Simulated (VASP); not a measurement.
# MgSn7O15 (a cell with a defect) in VASP: notebook

MgSn7O15 (a cell with a defect) is run at these levels: LDA, r2SCAN; tasks: single point.

Program: VASP 6.6.1. These are calculated values, not measurements. Logs are shortened: lines on timing, memory, paths and dates and some standing lists are left out, and cuts for length are marked.

## (1) The cell of the first run

The cell holds a defect, 23 atoms: a = 6.827 Å, b = 6.827 Å, c = 6.476 Å, α = 90.00°, β = 90.00°, γ = 90.00°.

## (2) Single point, LDA

INCAR reads:

```
ALGO = Normal ; EDIFF = 1E-6
ENCUT = 520 ; GGA_COMPAT = F
ISIF = 2 ; ISMEAR = -1
LASPH = T ; LCHARG = T
LELF = T ; LREAL = F
LVHAR = T ; LWAVE = F
NBANDS = 112 ; NELM = 120
PREC = Accurate ; SIGMA = 0.01
```

KPOINTS reads:

```
Automatic mesh
0
Gamma
  1 1 1
  0.25 0.25 0.25
```

POSCAR reads:

```
MgSn7O15
1.0
    4.8274600300      4.8274600300      0.0000000000
   -4.8274600300      4.8274600300      0.0000000000
    0.0000000000      0.0000000000      6.4759066800
Sn O Mg
7 15 1
Direct
   -0.0147426200      0.5008045600      0.2338978400
    0.5042611100      0.0009318800      0.2505066000
    0.0095372000      0.0008107700      0.0001659500
    0.4895815600      0.5006456300      0.0002853500
   -0.0148906300      0.5012811300      0.7652472800
    0.5048343400      0.0007524300      0.7504522700
    0.0059915200      0.0005668300      0.5003132100
    0.0154691800      0.8021862000      0.2524339100
    0.5015753800      0.3082882400      0.2524711100
    0.0098821000      0.1994737600      0.2527089300
    0.4934432800      0.6932649700      0.2530673700
    0.3089531000      0.0048560300      0.0001970800
    0.7965467300      0.5053267800     -0.0003176700
    0.1831974800      0.4974530500     -0.0004409800
    0.7074542700     -0.0031100200      0.0011690500
    0.0148897300      0.8027657200      0.7478539500
    0.5015756900      0.3078071300      0.7483864100
    0.0088988000      0.1993240300      0.7480462400
    0.4966998300      0.6938858900      0.7488398200
    0.3081147900      0.0053079700      0.5003639700
   -0.1552888500      0.5029848000      0.4993869900
    0.7036853700     -0.0033475500      0.5001281700
    0.5401917800      0.5013224100      0.5007821800
```

Potentials or basis: VASP PAW LDA potentials, release 64 (Sn_d, O, Mg).

Started as:

```
> cat potpaw_LDA.64/Sn_d/POTCAR potpaw_LDA.64/O/POTCAR potpaw_LDA.64/Mg/POTCAR > POTCAR
> mpirun -np 1 vasp_std > vasp.out
```

OUTCAR:

```text
EDIFF = 1E-6
   ENCUT = 520
   ISIF = 2
   ISMEAR = -1
   LASPH = T
   LREAL = F
   NELM = 120
   PREC = Accurate

 ion  position               nearest neighbor table
   1  0.985  0.501  0.234-  21 1.97  13 1.99  14 2.03  10 2.07   8 2.07   5 3.03   5 3.44  23 3.50
                             4 3.71   3 3.74   3 3.74
   2  0.504  0.001  0.251-   9 2.10  12 2.10  20 2.10  11 2.10  22 2.11  15 2.13   6 3.24   6 3.24
                             3 3.75
   3  0.010  0.001  0.000-  12 2.04  15 2.06  16 2.12  18 2.12   8 2.12  10 2.12   7 3.24   7 3.24
                             1 3.74   1 3.74   5 3.74   5 3.74   2 3.75   6 3.75
   4  0.490  0.501  0.000-  14 2.09  13 2.10  19 2.10   9 2.10  17 2.10  11 2.10  23 3.25  23 3.26
                             1 3.71   5 3.71
   5  0.985  0.501  0.765-  21 1.97  13 1.99  14 2.03  18 2.07  16 2.07   1 3.03   1 3.44  23 3.49
                             4 3.71   3 3.74   3 3.74
   6  0.505  0.001  0.750-  19 2.10  17 2.10  12 2.10  20 2.10  22 2.11  15 2.13   2 3.24   2 3.24
                             3 3.75
   7  0.006  0.001  0.500-  20 2.06  22 2.06  16 2.10   8 2.10  18 2.10  10 2.10   3 3.24   3 3.24

   8  0.015  0.802  0.252-   1 2.07   7 2.10   3 2.12
   9  0.502  0.308  0.252-  23 2.10   4 2.10   2 2.10
  10  0.010  0.199  0.253-   1 2.07   7 2.10   3 2.12
  11  0.493  0.693  0.253-  23 2.10   4 2.10   2 2.10
  12  0.309  0.005  0.000-   3 2.04   6 2.10   2 2.10
  13  0.797  0.505  1.000-   1 1.99   5 1.99   4 2.10
  14  0.183  0.497  1.000-   1 2.03   5 2.03   4 2.09
  15  0.707  0.997  0.001-   3 2.06   2 2.13   6 2.13
  16  0.015  0.803  0.748-   5 2.07   7 2.10   3 2.12
  17  0.502  0.308  0.748-  23 2.09   6 2.10   4 2.10
  18  0.009  0.199  0.748-   5 2.07   7 2.10   3 2.12
  19  0.497  0.694  0.749-   6 2.10   4 2.10  23 2.10
  20  0.308  0.005  0.500-   7 2.06   2 2.10   6 2.10
  21  0.845  0.503  0.499-   1 1.97   5 1.97  23 2.08
  22  0.704  0.997  0.500-   7 2.06   2 2.11   6 2.11
  23  0.540  0.501  0.501-  21 2.08  17 2.09   9 2.10  11 2.10  19 2.10   4 3.25   4 3.26   5 3.49
                             1 3.50

  LATTYP: Found a simple tetragonal cell.
 ALAT       =     6.8270594462
 C/A-ratio  =     0.9485645659

  Lattice vectors:

 A1 = (   4.8274600300,   4.8274600300,   0.0000000000)
 A2 = (  -4.8274600300,   4.8274600300,   0.0000000000)
 A3 = (   0.0000000000,   0.0000000000,   6.4759066800)

Analysis of symmetry for initial positions (statically):
=====================================================================
 Subroutine PRICEL returns:
 Original cell was already a primitive cell.

 Routine SETGRP: Setting up the symmetry group for a
 simple tetragonal supercell.

 Subroutine GETGRP returns: Found  1 space group operations
 (whereof  1 operations were pure point group operations)
 out of a pool of 16 trial point group operations.

The static configuration has the point symmetry C_1 .

Analysis of symmetry for dynamics (positions and initial velocities):
=====================================================================
 Subroutine PRICEL returns:
 Original cell was already a primitive cell.

 Routine SETGRP: Setting up the symmetry group for a
 simple tetragonal supercell.

 Subroutine GETGRP returns: Found  1 space group operations
 (whereof  1 operations were pure point group operations)
 out of a pool of 16 trial point group operations.

The dynamic configuration has the point symmetry C_1 .

 Subroutine INISYM returns: Found  1 space group operations
 (whereof  1 operations are pure point group operations),
 and found     1 'primitive' translations

----------------------------------------------------------------------------------------

                                     Primitive cell

  volume of cell :     301.8339

  direct lattice vectors                    reciprocal lattice vectors
     4.827460030  4.827460030  0.000000000     0.103574136  0.103574136  0.000000000
    -4.827460030  4.827460030  0.000000000    -0.103574136  0.103574136  0.000000000
     0.000000000  0.000000000  6.475906680     0.000000000  0.000000000  0.154418532

  length of vectors
     6.827059446  6.827059446  6.475906680     0.146475947  0.146475947  0.154418532

  position of ions in fractional coordinates (direct lattice)
     0.985257380  0.500804560  0.233897840
     0.504261110  0.000931880  0.250506600
     0.009537200  0.000810770  0.000165950
     0.489581560  0.500645630  0.000285350
     0.985109370  0.501281130  0.765247280
     0.504834340  0.000752430  0.750452270
[... 15 lines left out ...]
     0.703685370  0.996652450  0.500128170
     0.540191780  0.501322410  0.500782180

  ion indices of the primitive-cell ions
   primitive index   ion index
                 1           1
                 2           2
                 3           3
                 4           4
                 5           5
                 6           6
[... 15 lines left out ...]
                22          22
                23          23

----------------------------------------------------------------------------------------

 KPOINTS: Automatic mesh

Automatic generation of k-mesh.
 Grid dimensions read from file:
 generate k-points for:    1    1    1

 Generating k-lattice:

  Cartesian coordinates                     Fractional coordinates (reciprocal lattice)
     0.103574136  0.103574136  0.000000000     1.000000000  0.000000000  0.000000000
    -0.103574136  0.103574136  0.000000000     0.000000000  1.000000000  0.000000000
     0.000000000  0.000000000  0.154418532     0.000000000  0.000000000  1.000000000

  Length of vectors
     0.146475947  0.146475947  0.154418532

  Shift w.r.t. Gamma in fractional coordinates (k-lattice)
     0.250000000  0.250000000  0.250000000

 Subroutine IBZKPT returns following result:
 ===========================================

 Found      4 irreducible k-points:

 Following reciprocal coordinates:
            Coordinates               Weight
  0.250000  0.250000  0.250000      2.000000
 -0.250000  0.250000  0.250000      2.000000
 -0.250000 -0.250000  0.250000      2.000000
  0.250000 -0.250000  0.250000      2.000000
   k-points           NKPTS =      4   k-points in BZ     NKDIM =      4   number of bands    NBANDS=    112
   number of dos      NEDOS =    301   number of ions     NIONS =     23
   total plane-waves  NPLWV = 139968
   dimension x,y,z NGX =    54 NGY =   54 NGZ =   48
   dimension x,y,z NGXF=   108 NGYF=  108 NGZF=   96
   ions per type =               7  15   1
   NGX,Y,Z   is equivalent  to a cutoff of  13.15, 13.15, 12.32 a.u.
   NGXF,Y,Z  is equivalent  to a cutoff of  26.30, 26.30, 24.64 a.u.
 SYSTEM =  unknown system
   PREC   = accura    normal or accurate (medium, high low for compatibility)
   ISTART =      0    job   : 0-new  1-cont  2-samecut
   ICHARG =      2    charge: 1-file 2-atom 10-const
   ISPIN  =      1    spin polarized calculation?
   LNONCOLLINEAR =      F non collinear calculations
   LSORBIT =      F    spin-orbit coupling
   LASPH  =      T    aspherical Exc in radial PAW
   ENCUT  =  520.0 eV  38.22 Ry    6.18 a.u.  12.69 12.69 12.04*2*pi/ulx,y,z
   NELM   =    120;   NELMIN=  2; NELMDL= -5     # of ELM steps
   EDIFF  = 0.1E-05   stopping-criterion for ELM
   LREAL  =      F    real-space projection
   EDIFFG = 0.1E-04   stopping-criterion for IOM
   NSW    =      0    number of steps for IOM
   IBRION =     -1    ionic relax: 0-MD 1-quasi-New 2-CG
   NFREE  =      0    steps in history (QN), initial steepest desc. (CG)
   ISIF   =      2    stress and relaxation
   ISYM   =      2    0-nonsym 1-usesym 2-fastsym
   POTIM  = 0.5000    time-step for ionic-motion
   TEBEG  =    0.0;   TEEND  =   0.0 temperature during run
   PSTRESS=    0.0 pullay stress
   NELECT =     190.0000    total number of electrons
   NUPDOWN=      -1.0000    fix difference up-down
   EMIN   =  10.00;   EMAX   =-10.00  energy-range for DOS
   EFERMI =   0.00;   METHOD = LEGACY
   ISMEAR =    -1;   SIGMA  =   0.01  broadening in eV -4-tet -1-fermi 0-gaus
   EFERMI_NEDOS =   21; number of points for ismear=-14 and -15
   IALGO  =     38    algorithm
   IMIX   =      4    mixing-type and parameters
     AMIX     =   0.40;   BMIX     =  1.00
     AMIX_MAG =   1.60;   BMIX_MAG =  1.00
  volume/ion in A,a.u.               =      13.12        88.56
  Fermi-wavevector in a.u.,A,eV,Ry     =   1.403040  2.651361 26.783357  1.968521
  Thomas-Fermi vector in A             =   2.525742
   LORBIT       =      0    0 simple, 1 ext, 2 COOP (PROOUT), +10 PAW based schemes
   GGA     = CA    functional components
   LHFCALC =     F    Hartree Fock is set to
   AEXX    =    0.0000 exact exchange contribution
   IVDW    =     0    specifies the selected vdW correction
   LEPSILON=     F    determine dielectric tensor
   LRPA    =     F    only Hartree local field effects (RPA)
 non-spin polarized calculation
  energy-cutoff  :      520.00
  volume of cell :      301.83
 maximum number of plane-waves:      8114
 NGX is ok and might be reduce to    50
   NGX = 25   NGY = 25   NGZ = 25

 number of electron     189.9999992 magnetization

 Free energy of the ion-electron system (eV)
  ---------------------------------------------------
  ext. energy  EPLUGINS =         0.00000000
  ---------------------------------------------------
  free energy    TOTEN  =      -158.09776344 eV

  energy without entropy =     -158.09776344  energy(sigma->0) =     -158.09776344

 E-fermi :   4.7883     XC(G=0): -11.1209

 val. band max:        4.5096607698   @ k =   0.2500  -0.2500   0.2500
 cond. band min:       6.2417555813   @ k =  -0.2500   0.2500   0.2500
 fundamental gap:      1.7320948115
 Fermi energy:         4.7882704771

 k-point     1 :       0.2500    0.2500    0.2500
  band No.  band energies     occupation
      1     -17.2212      2.00000
      2     -17.0361      2.00000
      3     -16.7405      2.00000
      4     -16.6115      2.00000
      5     -16.4591      2.00000
      6     -16.3359      2.00000
[... 99 lines left out ...]
    106      11.6731      0.00000
    107      12.1510      0.00000

 k-point     2 :      -0.2500    0.2500    0.2500
  band No.  band energies     occupation
      1     -17.2212      2.00000
      2     -17.0361      2.00000
      3     -16.7403      2.00000
      4     -16.6117      2.00000
      5     -16.4591      2.00000
      6     -16.3359      2.00000
[... 99 lines left out ...]
    106      11.6904      0.00000
    107      12.1533      0.00000

 k-point     3 :      -0.2500   -0.2500    0.2500
  band No.  band energies     occupation
      1     -17.2212      2.00000
      2     -17.0359      2.00000
      3     -16.7410      2.00000
      4     -16.6119      2.00000
      5     -16.4587      2.00000
      6     -16.3360      2.00000
[... 99 lines left out ...]
    106      11.6747      0.00000
    107      12.1463      0.00000

 k-point     4 :       0.2500   -0.2500    0.2500
  band No.  band energies     occupation
      1     -17.2213      2.00000
      2     -17.0358      2.00000
      3     -16.7412      2.00000
      4     -16.6117      2.00000
      5     -16.4587      2.00000
      6     -16.3361      2.00000
[... 99 lines left out ...]
    106      11.6896      0.00000
    107      12.1515      0.00000
 [bands above 107 left out]

------------------------ aborting loop because EDIFF is reached ----------------------------------------

  FORCE on cell =-STRESS in cart. coord.  units (eV):
  Direction    XX          YY          ZZ          XY          YZ          ZX
  --------------------------------------------------------------------------------------
  -------------------------------------------------------------------------------------
  Total      -20.2732826    -19.9609548    -12.6640525      8.7985641     -0.0230530     -0.0003382
  in kB     -107.6134876   -105.9556070    -67.2226043     46.7040383     -0.1223686     -0.0017952
  external PRESSURE =     -93.5972330 kB  Pullay stress =       0.0000000 kB

 VOLUME and BASIS-vectors are now :
 -----------------------------------------------------------------------------
  energy-cutoff  :      520.00
  volume of cell :      301.83
      direct lattice vectors                 reciprocal lattice vectors
     4.827460030  4.827460030  0.000000000     0.103574136  0.103574136  0.000000000
    -4.827460030  4.827460030  0.000000000    -0.103574136  0.103574136  0.000000000
     0.000000000  0.000000000  6.475906680     0.000000000  0.000000000  0.154418532

 POSITION                                       TOTAL-FORCE (eV/Angst)
 -----------------------------------------------------------------------------------
      2.33868      7.17390      1.51470        -0.137913     -0.094337     -0.161074
      2.42980      2.43880      1.62226        -0.007451     -0.039354      0.018676
      0.04213      0.04995      0.00107         0.016899      0.026299      0.039324
     -0.05341      4.78028      0.00185         0.031616      0.041634      0.045224
      2.33566      7.17549      4.95567        -0.135120     -0.144236      0.172335
      2.43344      2.44070      4.85986        -0.026060     -0.014191     -0.018844
[... 15 lines left out ...]
     -1.41429      8.20831      3.23878        -0.084047     -0.021611      0.010460
      0.18764      5.02787      3.24302         0.071569      0.073907     -0.025762
 -----------------------------------------------------------------------------------
    total drift:                                0.001207     -0.000459     -0.000261

  FREE ENERGIE OF THE ION-ELECTRON SYSTEM (eV)
  ---------------------------------------------------
  free  energy   TOTEN  =      -158.0977634378 eV

  energy  without entropy=     -158.0977634378  energy(sigma->0) =     -158.09776344
```

Run time: 3.5 min. Hardware: 1 thread of Intel Xeon 8259CL, shared host; peak memory 0.34 GiB.

Results:

| Property | Result |
| --- | --- |
| Free energy | -158.0978 eV |
| Pressure | -9.4 GPa |
| Largest force | 0.262 eV/Å |
| Band gap on the k mesh | 1.73 eV |

Forces on the atoms (eV/Å):
```
Sn  -0.138 -0.094 -0.161
Sn  -0.007 -0.039  0.019
Sn   0.017  0.026  0.039
Sn   0.032  0.042  0.045
Sn  -0.135 -0.144  0.172
Sn  -0.026 -0.014 -0.019
Sn   0.008  0.025 -0.034
O   -0.127  0.021 -0.021
O    0.028  0.010 -0.129
O    0.061 -0.100 -0.024
O    0.052  0.075 -0.133
O    0.076  0.023 -0.004
O    0.110  0.071  0.014
O   -0.099 -0.066 -0.017
O   -0.074 -0.010 -0.033
O   -0.082 -0.006  0.023
O   -0.003  0.045  0.121
O    0.043 -0.074 -0.004
O    0.042  0.000  0.083
O    0.091  0.021  0.026
O    0.146  0.134  0.051
O   -0.084 -0.022  0.010
Mg   0.072  0.074 -0.026
```

Caveat: spin-orbit coupling is left out, which moves the levels of the heavy elements.

## (3) Single point, r2SCAN

POSCAR reads:

```
MgSn7O15
1.0
    4.8274600300      4.8274600300      0.0000000000
   -4.8274600300      4.8274600300      0.0000000000
    0.0000000000      0.0000000000      6.4759066800
Sn O Mg
7 15 1
Direct
    0.0207669600      0.5004476000      0.2356326000
    0.5010013500      0.0010092500      0.2505076800
   -0.0036654200      0.0009702400      0.0008071400
    0.5160908700      0.5010244600      0.0007246000
    0.0200569400      0.5008726600      0.7669410200
    0.5016439500      0.0008272800      0.7504258800
   -0.0001571900      0.0011173200      0.5005898300
   -0.0025848000      0.8024404300      0.2526976000
    0.5092740100      0.3078422400      0.2522136800
   -0.0088381200      0.1990085000      0.2531030900
    0.5038783600      0.6940406000      0.2525323500
    0.2985627500      0.0049830200     -0.0002658500
    0.8224973700      0.5045041400      0.0014555000
    0.2091866600      0.4960784900      0.0010239100
    0.6969976600     -0.0033389400      0.0007852500
   -0.0037251200      0.8023304000      0.7483349700
    0.5128837500      0.3084805200      0.7478245200
   -0.0094459800      0.1995105400      0.7485182200
    0.5042985500      0.6935048800      0.7485184200
    0.3021839100      0.0053088800      0.5008818200
    0.1610820500      0.4990599600      0.5016527500
    0.6978742500     -0.0038856900      0.5005157500
    0.4650607100      0.5005121600      0.5002153500
```

INCAR.step1 reads:

```
ALGO = Normal ; EDIFF = 1E-5
ENCUT = 580 ; GGA = PE
GGA_COMPAT = False ; ISMEAR = -1
LASPH = True ; LCHARG = False
LREAL = False ; LWAVE = True
NBANDS = 112 ; NELM = 120
PREC = Accurate ; SIGMA = 0.01
```

INCAR.step2 reads:

```
ALGO = Normal ; EDIFF = 1E-6
ENCUT = 580 ; GGA_COMPAT = False
ISIF = 2 ; ISMEAR = -1
ISTART = 1 ; LASPH = True
LCHARG = False ; LMIXTAU = True
LREAL = False ; LWAVE = False
METAGGA = R2SCAN ; NBANDS = 112
NELM = 120 ; PREC = Accurate
SIGMA = 0.01
```

KPOINTS is that of step 2.

Potentials or basis: VASP PAW PBE potentials, release 64 (Sn_d, O, Mg).

Started as:

```
> cat potpaw_PBE.64/Sn_d/POTCAR potpaw_PBE.64/O/POTCAR potpaw_PBE.64/Mg/POTCAR > POTCAR
> cp INCAR.step1 INCAR
> mpirun -np 1 vasp_std > vasp.out
> cp INCAR.step2 INCAR
> mpirun -np 1 vasp_std > vasp.out
```

Run time: 14 min. Hardware: 1 thread of Intel Xeon 8259CL, shared host; peak memory 0.49 GiB.

The run converged. Its results:

```yaml
Free_energy: -309.2896 eV
Pressure: -6.3 GPa
Largest_force: 0.234 eV/Å
Band_gap_on_the_k_mesh: 2.23 eV
```

Forces in eV/Å, atoms in the order of the input:
```
Sn   0.111  0.124 -0.142
Sn   0.026  0.014  0.042
Sn   0.003 -0.013 -0.049
Sn  -0.037 -0.037 -0.056
Sn   0.119  0.083  0.140
Sn   0.009  0.043 -0.041
Sn   0.001 -0.025  0.043
O   -0.001  0.009  0.014
O    0.040 -0.044 -0.101
O    0.016  0.051 -0.025
O   -0.040  0.029 -0.140
O    0.026 -0.041  0.035
O    0.062  0.020  0.027
O   -0.073 -0.028 -0.019
O   -0.042  0.028  0.007
O   -0.017  0.035  0.020
O    0.029 -0.131  0.153
O    0.062  0.022  0.019
O   -0.081  0.069  0.150
O    0.015 -0.054 -0.013
O   -0.159 -0.160 -0.062
O   -0.034  0.048 -0.029
Mg  -0.037 -0.040  0.030
```

Stress tensor (GPa, compression positive):
```
-7.84  4.72  0.00
 4.72 -7.66 -0.02
 0.00 -0.02 -3.44
```

Levels at points of the mesh, in eV from the valence-band top:
| k point | band 91 | band 92 | band 93 | band 94 | band 95 | band 96 | band 97 | band 98 | band 99 | band 100 |
| --- | --- | --- | --- | --- | --- | --- | --- | --- | --- | --- |
| (0.25, 0.25, 0.25) | -0.56 | -0.48 | -0.39 | -0.16 | -0.01 | 2.23 | 3.91 | 4.25 | 5.13 | 5.36 |

Caveat: the PAW data sets were made with another functional, which shifts forces and pressure a little; spin-orbit coupling is left out, which moves the levels of the heavy elements.
